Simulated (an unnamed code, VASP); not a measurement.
# KCSN in VASP and in the unnamed code

```
K C S N
1.0
     6.66000    0.00000    0.00000
     0.00000    6.63500    0.00000
     0.00000    0.00000    7.58000
K C S N
4 4 4 4
Direct
  0.19851 0.75000 0.00000
  0.80149 0.25000 0.50000
  0.80149 0.25000 0.00000
  0.19851 0.75000 0.50000
  0.23182 0.28812 0.75000
  0.76818 0.78812 0.75000
  0.23182 0.21188 0.25000
  0.76818 0.71188 0.25000
  0.39981 0.10842 0.75000
  0.60019 0.60842 0.75000
  0.39981 0.39158 0.25000
  0.60019 0.89158 0.25000
  0.10924 0.41840 0.75000
  0.89076 0.91840 0.75000
  0.10924 0.08160 0.25000
  0.89076 0.58160 0.25000
```

Alike in both runs: task electric field gradients; functional r2SCAN; k mesh 4 × 4 × 4; occupations fermi-dirac, width 0.02 eV; no spin polarisation.

|  | VASP | unnamed code |
| --- | --- | --- |
| version | VASP 6.6.1 | unnamed code |
| potentials or method | VASP PAW PBE potentials, release 64 (K_sv, C, S, N) | plane-wave PAW, scalar-relativistic |
| plane-wave cutoff (eV) | 520 | 500 |
| valence electrons in the cell | 96 | 96 |

The unnamed code gave:

* gap on the k mesh at the Fermi level (eV): 4.44
* pressure (GPa): -0.8
* traceless stress, the component that is largest in VASP (GPa): 0.64
* rms of the force components (eV/Å): 0.299
* size of Vzz on the site where it differs most (V/Å²): 35.9

**Question.** Estimate VASP's values.

**Answer.** gap on the k mesh at the Fermi level (eV): 4.46; pressure (GPa): -0.6; traceless stress, the component that is largest in VASP (GPa): 0.50; rms of the force components (eV/Å): 0.169; size of Vzz on the site where it differs most (V/Å²): 51.9.

VASP's potentials were made for PBE, not for r2SCAN. Atom by atom the forces differ by 0.217 eV/Å (rms over components). One of these differences is far larger than is usual between the two programs; its cause wasn't traced.

Run times:

- unnamed code: 128 s of wall time on 1 thread of an Intel Xeon Platinum 8488C (Sapphire Rapids), started by `dft run input.yaml --threads 1 --pin off --max-ram 2560MiB --backend cpu --events-out ev --progress --plain --runs-dir out`.

Each time is that of a single run on a shared host, so it is rough. A time includes anything else that the run computed. The unnamed code was a development build. These times show the scale of the cost.
